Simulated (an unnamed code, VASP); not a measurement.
Sc in VASP and in the unnamed code

File INCAR:

```
SYSTEM = Sc
PREC = Accurate
ENCUT = 520
EDIFF = 1E-7
ISMEAR = 0
SIGMA = 0.15
LREAL = .FALSE.
LASPH = .TRUE.
NELM = 80
ALGO = Normal
ISIF = 2
LWAVE = .FALSE.
LCHARG = .FALSE.
GGA = PS
NBANDS = 12
```

File KPOINTS:

```
regular mesh
0
G
  18 18 18
  0 0 0
```

The input POSCAR:

```
Sc
1.0
    0.0000000000      2.2364425000      2.2364425000
    2.2364425000      0.0000000000      2.2364425000
    2.2364425000      2.2364425000      0.0000000000
Sc
1
Direct
    0.0000000000      0.0000000000      0.0000000000
```

Input for the unnamed code:

```yaml
crystal:
  lattice:
    - [0.0, 2.2364425, 2.2364425]
    - [2.2364425, 0.0, 2.2364425]
    - [2.2364425, 2.2364425, 0.0]
  atoms:
    - { symbol: Sc, position: [0.0, 0.0, 0.0] }
basis:
  ecutwfc: 420
kpoints:
  mp_grid: { grid: [18, 18, 18] }
hamiltonian:
  xc: pbesol
scf:
  occupations: { method: gaussian, width: 0.15 }
output:
  forces: true
  stress: true
  eigenvalues: true
  write_density: true
  write_potential: true
  elf: true
  volumetric_format: npy
```

Change from the starting cell: strain -0.015 along x and y, -0.015 along z, atoms carried along.

Alike in both runs: task single point; functional PBEsol; k mesh 18 × 18 × 18; occupations gaussian, width 0.15 eV; no spin polarisation.

```csv
,VASP,unnamed code
version,VASP 6.6.1,unnamed code
potentials or method,"VASP PAW PBE potentials, release 64 (Sc_sv)","scalar-relativistic, plane waves, PAW"
plane-wave cutoff (eV),520,420
valence electrons in the cell,11,11
```

The unnamed code gave:

| Item | Value |
| --- | --- |
| gap on the k mesh at the Fermi level (eV) | none |
| pressure (GPa) | 3.1 |

Q: Which values does VASP return?

A: gap on the k mesh at the Fermi level (eV): none; pressure (GPa): 3.2.

VASP's potentials were made for PBE, not for PBEsol. A gap of «none» marks a metal or a gap that the smearing closes. The functional is the same, so the differences come from potentials, cutoffs and numerics.

Time and hardware:

|  | VASP | unnamed code |
| --- | --- | --- |
| wall time | not given | 2.6 s |
| run on | 1 core | 1 thread |
| processor | Intel Xeon 6975P-C (Granite Rapids) | Arm Neoverse V2 |
| launch command | `mpirun -np 1 vasp_std > vasp.out` | `dft run input.yaml --threads 1 --pin off --max-ram 2560MiB --backend cpu --events-out ev --progress --plain --runs-dir out` |

Each run was timed once on a host shared with other jobs, which can slow it. A time includes anything else that the run computed. The unnamed code was a development build.
